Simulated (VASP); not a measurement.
Set up this calculation in VASP 6.6.1, as the native input.

```yaml
Task: single point
Functional: PBEsol
Potentials_or_basis: VASP PAW PBE potentials, release 64 (Mo_sv)
Cutoff: 520 eV
k_mesh: 16 × 16 × 16
Occupations: gaussian, width 0.1 eV
Spin: no spin polarisation
Dipole_correction: no
Further_INCAR_settings: ALGO = Fast; EDIFF = 1e-06; NBANDS = 13
```

The structure of Mo lies in POSCAR:

```
Mo
1.0
   -1.6208321200      1.6366363800      1.6294883300
    1.6225288000     -1.6209263800      1.6154750100
    1.6191354400      1.6192297000     -1.6137783300
Mo
1
Direct
    0.0000000000      0.0000000000      0.0000000000
```

This cell differs from its parent crystal: the cell strained at random.

These files were run (other wordings do the same):

INCAR

```
SYSTEM = Mo
PREC = Accurate
ENCUT = 520
EDIFF = 1E-6
ISMEAR = 0
SIGMA = 0.1
LREAL = .False.
LASPH = .True.
NELM = 80
ALGO = Fast
ISIF = 2
LWAVE = .False.
LCHARG = .True.
GGA = PS
LELF = .True.
LVHAR = .True.
NBANDS = 13
```

KPOINTS

```
regular mesh
0
Gamma
  16 16 16
  0 0 0
```

Potentials or basis: VASP PAW PBE potentials, release 64 (Mo_sv).

Launch:

```bash
$ cat potpaw_PBE.64/Mo_sv/POTCAR > POTCAR
$ mpirun -np 1 vasp_std > vasp.out
```

It gave:

```yaml
Pressure: -24.2 GPa
Band_gap_on_the_k_mesh: zero (bands 7 and 8 overlap by 4.56 eV)
```

Caveat: the cell differs from its parent crystal (the cell strained at random); the cell stands under tension; the PAW data sets were made with another functional, which shifts forces and pressure a little.

Wall time 4.9 min on 1 thread of Oxide Virtual Turin-like Processor (shared host), peak memory 0.47 GiB.
